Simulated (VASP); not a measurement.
Wanted: the native input for a VASP 6.6.1 run.

* Task: single point
* Functional: LDA
* Potentials or basis: VASP PAW LDA potentials, release 64 (Mg, O)
* Cutoff: 520 eV
* k mesh: 9 × 9 × 1
* Occupations: gaussian, width 0.02 eV
* Spin: no spin polarisation
* Dipole correction: yes
* Further INCAR settings: ALGO = Normal; EDIFF = 1e-06; NBANDS = 11; NELMDL = -8

The structure of MgO lies in POSCAR:

```
MgO
1.0
    3.1660000000      0.0000000000      0.0000000000
   -1.5830000000      2.7418364284      0.0000000000
    0.0000000000      0.0000000000     28.0000000000
Mg O
1 1
Direct
    0.3333333333      0.6666666667      0.5000000000
    0.6666666667      0.3333333333      0.5000000000
```

These files were run (other wordings do the same):

INCAR

```
ALGO = Normal
DIPOL = 0.5 0.5 0.500
EDIFF = 1E-6
ENCUT = 520
GGA_COMPAT = F
IDIPOL = 3
ISIF = 2
ISMEAR = 0
LASPH = T
LCHARG = F
LDIPOL = T
LREAL = F
LWAVE = F
NBANDS = 11
NELM = 120
NELMDL = -8
PREC = Accurate
SIGMA = 0.02
```

KPOINTS

```
k-points
0
Gamma
  9 9 1
```

Potentials or basis: VASP PAW LDA potentials, release 64 (Mg, O).

Launch:

```console
$ cat potpaw_LDA.64/Mg/POTCAR potpaw_LDA.64/O/POTCAR > POTCAR
$ mpirun -np 1 vasp_std > vasp.out
```

It gave:

```yaml
Band_gap_on_the_k_mesh: 3.70 eV, indirect (least direct gap 3.94 eV)
```

Wall time 42 s on 1 thread of Intel(R) Xeon(R) Platinum 8175M CPU @ 2.50GHz (Skylake/Cascade Lake), with other jobs on the host, peak memory 0.27 GiB.
